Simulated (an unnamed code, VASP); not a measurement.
Zn27TeS26 in VASP and in the unnamed code

```
Zn Te S
1.0
     0.00000    8.10600    8.10600
     8.10600    0.00000    8.10600
     8.10600    8.10600    0.00000
Zn Te S
27 1 26
Direct
  0.09063 0.09063 0.09063
  0.08355 0.08355 0.41645
  0.09063 0.09063 0.72810
  0.08355 0.41645 0.08355
  0.08355 0.41645 0.41645
  0.08388 0.41655 0.74978
  0.09063 0.72810 0.09063
  0.08388 0.74978 0.41655
  0.08388 0.74978 0.74978
  0.41645 0.08355 0.08355
  0.41645 0.08355 0.41645
  0.41655 0.08388 0.74978
  0.41645 0.41645 0.08355
  0.41667 0.41667 0.41667
  0.41667 0.41667 0.75000
  0.41655 0.74978 0.08388
  0.41667 0.75000 0.41667
  0.41655 0.74978 0.74978
  0.72810 0.09063 0.09063
  0.74978 0.08388 0.41655
  0.74978 0.08388 0.74978
  0.74978 0.41655 0.08388
  0.75000 0.41667 0.41667
  0.74978 0.41655 0.74978
  0.74978 0.74978 0.08388
  0.74978 0.74978 0.41655
  0.75000 0.75000 0.75000
  0.00000 0.00000 0.00000
  0.99952 0.99952 0.33733
  0.99952 0.99952 0.66362
  0.99952 0.33733 0.99952
  0.00022 0.33326 0.33326
  0.99952 0.33733 0.66362
  0.99952 0.66362 0.99952
  0.99952 0.66362 0.33733
  0.00008 0.66664 0.66664
  0.33733 0.99952 0.99952
  0.33326 0.00022 0.33326
  0.33733 0.99952 0.66362
  0.33326 0.33326 0.00022
  0.33326 0.33326 0.33326
  0.33340 0.33340 0.66660
  0.33733 0.66362 0.99952
  0.33340 0.66660 0.33340
  0.33340 0.66660 0.66660
  0.66362 0.99952 0.99952
  0.66362 0.99952 0.33733
  0.66664 0.00008 0.66664
  0.66362 0.33733 0.99952
  0.66660 0.33340 0.33340
  0.66660 0.33340 0.66660
  0.66664 0.66664 0.00008
  0.66660 0.66660 0.33340
  0.66664 0.66664 0.66664
```

Alike in both runs: functional PBE; k mesh 2 × 2 × 2; occupations fermi-dirac, width 0.01 eV; no spin polarisation.

The unnamed code relaxed the structure, and its values are those at the end. VASP's run is a single point on that final structure, the one shown.

```csv
,VASP,unnamed code
version,VASP 6.6.1,unnamed code
potentials or method,"VASP PAW PBE potentials, release 64 (Zn, Te, S)","plane-wave PAW, scalar-relativistic"
plane-wave cutoff (eV),520,420
valence electrons in the cell,486,496
```

```tsv
	VASP	unnamed code	unnamed code less VASP
gap on the k mesh at the Fermi level (eV)	1.94	1.94	-0.003
pressure (GPa)	3.0	2.8	-0.21
rms of the force components (eV/Å)	0.010	0.009	-0.0006
```

VASP's potentials hold 486 valence electrons a cell and the unnamed code's 496, so a difference there can come from the potentials and not from the codes. The unnamed code's warnings: stress scf threshold loose.

Spin-orbit coupling is off throughout.

Cost of the runs:

|  | VASP | unnamed code |
| --- | --- | --- |
| wall time | not given | 67 s |
| run on | 1 MPI rank | 4 threads |
| processor | AMD EPYC 7R13 (Zen 3) | Intel Xeon Platinum 8488C (Sapphire Rapids) |
| GPUs | 1 NVIDIA H100 GPU | none |
| launch command | `mpirun -np 1 vasp_std > vasp.out` | `dft run input.yaml --threads 4 --pin off --max-ram 8192MiB --backend cpu --events-out ev --progress --plain --runs-dir out` |

Each time is that of a single run on a host shared with other jobs, which can slow it. The unnamed code's time covers its whole relaxation, of 4 steps. The unnamed code was a development build. These times show the scale of the cost.
